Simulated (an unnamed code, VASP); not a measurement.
## SnS3 in VASP and in the unnamed code

File INCAR:

```
  PREC = Accurate
  ENCUT = 600
  EDIFF = 1E-6
  ISMEAR = 0
  SIGMA = 0.1
  LREAL = F
  LASPH = T
  NELM = 80
  ALGO = Normal
  ISIF = 3
  LWAVE = F
  LCHARG = F
  GGA = PE
  IBRION = 2
  NSW = 90
  EDIFFG = -0.04
```

The input KPOINTS:

```
regular mesh
0
Gamma
  4 4 4
```

File POSCAR:

```
SnS3
1.0
    0.0000000000      3.7136280600      3.7136280600
    3.7136280600      0.0000000000      3.7136280600
    3.7136280600      3.7136280600      0.0000000000
Sn S
1 3
Direct
    0.5000000000      0.5000000000      0.5000000000
    0.0000000000      0.0000000000      0.0000000000
    0.2500000000      0.2500000000      0.2500000000
    0.7500000000      0.7500000000      0.7500000000
```

Input for the unnamed code:

```yaml
crystal:
  lattice:
    - [0.0, 3.71362806, 3.71362806]
    - [3.71362806, 0.0, 3.71362806]
    - [3.71362806, 3.71362806, 0.0]
  atoms:
    - { symbol: Sn, position: [0.5, 0.5, 0.5] }
    - { symbol: S, position: [0.0, 0.0, 0.0] }
    - { symbol: S, position: [0.25, 0.25, 0.25] }
    - { symbol: S, position: [0.75, 0.75, 0.75] }
basis:
  ecutwfc: 420
kpoints:
  mp_grid: { grid: [4, 4, 4] }
hamiltonian:
  xc: pbe
scf:
  occupations: { method: gaussian, width: 0.1 }
  lower_state_search: "off"
output:
  forces: true
  stress: true
  eigenvalues: true
relax:
  adjacent_minimum: "off"
  f_tol: 0.04
  max_steps: 70
  cell: { stress_tol: 0.4 }
```

Alike in both runs: task relaxation of cell and atoms; functional PBE; k mesh 4 × 4 × 4; occupations gaussian, width 0.1 eV; no spin polarisation.

```csv
,VASP,unnamed code
version,VASP 6.6.1,unnamed code
potentials or method,"VASP PAW PBE potentials, release 64 (Sn_d, S), cutoff 600 eV","scalar-relativistic, plane waves, PAW"
valence electrons in the cell,32,32
```

```csv
,VASP,unnamed code,unnamed code less VASP
"gap on the k mesh at the Fermi level, each at its own relaxed structure (eV)",none,none,-
relaxed volume (Å³/atom),18.91,18.82,-0.087
relaxed cell length with the largest relative difference (Å),4.747,4.740,-0.0073
```

A gap of «none» marks a metal or a gap that the smearing closes.

The k mesh is coarse, so the values compare programs but aren't converged. Noted on VASP's run: the volume moved by over 15 %.

Run times:

|  | VASP | unnamed code |
| --- | --- | --- |
| wall time | not given | 12 s |
| run on | 1 core | 1 thread |
| processor | Intel Xeon 8259CL | Intel Xeon at 2.5 GHz (Skylake/Cascade Lake) |
| launch command | `mpirun -np 1 vasp_std > vasp.out` | `dft run input.yaml --threads 1 --pin off --max-ram 2560MiB --backend cpu --events-out ev --progress --plain --runs-dir out` |

Each run was timed once on a shared host, so it is rough. The unnamed code's time covers its whole relaxation, of 4 steps. The unnamed code was a development build.
